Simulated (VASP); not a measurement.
A run of VASP 6.6.1:

Contents of INCAR:

```
ALGO = Normal
EDIFF = 1E-6
ENCUT = 520
GGA = PE
ISIF = 2
ISMEAR = 0
LASPH = T
LCHARG = F
LREAL = F
LWAVE = F
NBANDS = 56
NELM = 100
PREC = Accurate
SIGMA = 0.02
```

Contents of KPOINTS:

```
k-points
0
Gamma
  6 6 2
```

File POSCAR:

```
MgZn2Te3
1.0
    4.4330759707      0.0000000000      0.0000000000
   -2.2165379853      3.8391564075      0.0000000000
    0.0000000000      0.0000000000     21.9772521231
Mg Zn Te
2 4 6
Direct
    0.3333333333      0.6666666667      0.0023195412
    0.6666666667      0.3333333333      0.5023195412
    0.3333333333      0.6666666667      0.3326626189
    0.3333333333      0.6666666667      0.6711026003
    0.6666666667      0.3333333333      0.1711026003
    0.6666666667      0.3333333333      0.8326626189
    0.3333333333      0.6666666667      0.1310580261
    0.3333333333      0.6666666667      0.4546274844
    0.3333333333      0.6666666667      0.7932297190
    0.6666666667      0.3333333333      0.2932297190
    0.6666666667      0.3333333333      0.6310580261
    0.6666666667      0.3333333333      0.9546274844
```

Potentials or basis: VASP PAW PBE potentials, release 64 (Mg, Zn, Te).

Command:

```console
$ cat potpaw_PBE.64/Mg/POTCAR potpaw_PBE.64/Zn/POTCAR potpaw_PBE.64/Te/POTCAR > POTCAR
$ mpirun -np 1 vasp_std > vasp.out
```

Hardware: 1 thread of Oxide Virtual Turin-like Processor (shared host).

Problem. How long does it take, and how much memory?

Solution. Run time: 5.7 min on 1 thread of Oxide Virtual Turin-like Processor, with other jobs on the host, peak memory 0.61 GiB. Counts: scf iterations 16, k points 14.
